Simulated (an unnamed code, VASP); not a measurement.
**Ti: VASP beside the unnamed code**

Contents of POSCAR:

```
Ti
1.0
   -1.6410000000      1.6410000000      1.6410000000
    1.6410000000     -1.6410000000      1.6410000000
    1.6410000000      1.6410000000     -1.6410000000
Ti
1
Direct
    0.0000000000      0.0000000000      0.0000000000
```

INCAR.step1

```
SYSTEM = Ti
PREC = Accurate ; ENCUT = 520
EDIFF = 1E-5 ; ISMEAR = 0
SIGMA = 0.05 ; LREAL = .FALSE.
LASPH = .TRUE. ; NELM = 60
ALGO = Normal ; ISIF = 2
LWAVE = .TRUE. ; LCHARG = .FALSE.
NBANDS = 12 ; GGA = PE
KPAR = 8
```

Contents of INCAR.step2:

```
SYSTEM = Ti
PREC = Accurate ; ENCUT = 520
EDIFF = 1E-6 ; ISMEAR = 0
SIGMA = 0.05 ; LREAL = .FALSE.
LASPH = .TRUE. ; NELM = 60
ALGO = Normal ; ISIF = 2
LWAVE = .FALSE. ; LCHARG = .FALSE.
GGA = PE ; LHFCALC = .TRUE.
HFSCREEN = 0.2079 ; PRECFOCK = Normal
NBANDS = 12 ; ISTART = 1
KPAR = 8
```

Contents of KPOINTS:

```
regular mesh
0
G
  14 14 14
  0 0 0
```

Input for the unnamed code:

```yaml
crystal:
  lattice:
    - [-1.641, 1.641, 1.641]
    - [1.641, -1.641, 1.641]
    - [1.641, 1.641, -1.641]
  atoms:
    - { symbol: Ti, position: [0.0, 0.0, 0.0] }
basis:
  ecutwfc: 500
  fft_grid_basis: typed
kpoints:
  mp_grid: { grid: [14, 14, 14] }
hamiltonian:
  xc: hse06
  pseudopotentials: { kind: paw }
scf:
  occupations: { method: gaussian, width: 0.05 }
output:
  forces: true
  stress: true
  eigenvalues: true
  bader: true
  write_density: true
  volumetric_format: npy
```

Alike in both runs: task single point; functional HSE06; k mesh 14 × 14 × 14; occupations gaussian, width 0.05 eV; no spin polarisation.

|  | VASP | unnamed code |
| --- | --- | --- |
| version | VASP 6.6.1 | unnamed code |
| potentials or method | VASP PAW PBE potentials, release 64 (Ti_sv) | scalar-relativistic, plane waves, PAW |
| plane-wave cutoff (eV) | 520 | 500 |
| valence electrons in the cell | 12 | 12 |

|  | VASP | unnamed code | unnamed code less VASP |
| --- | --- | --- | --- |
| gap on the k mesh at the Fermi level (eV) | none | none | - |
| pressure (GPa) | -3.5 | -3.0 | +0.47 |

A gap of «none» marks a metal or a gap that the smearing closes. The unnamed code's warnings: filled band counts differ across k points, stress exchange threshold loose, stress scf threshold loose.

Time and hardware:

- unnamed code: 127 s of wall time on 2 threads of an Arm Neoverse V2, started by `dft run input.yaml --threads 2 --pin off --max-ram 4096MiB --backend cpu --events-out ev --progress --plain --runs-dir out`.

Each run was timed once on a host shared with other jobs, which can slow it. A time includes anything else that the run computed. The unnamed code was a development build. These times show the scale of the cost.
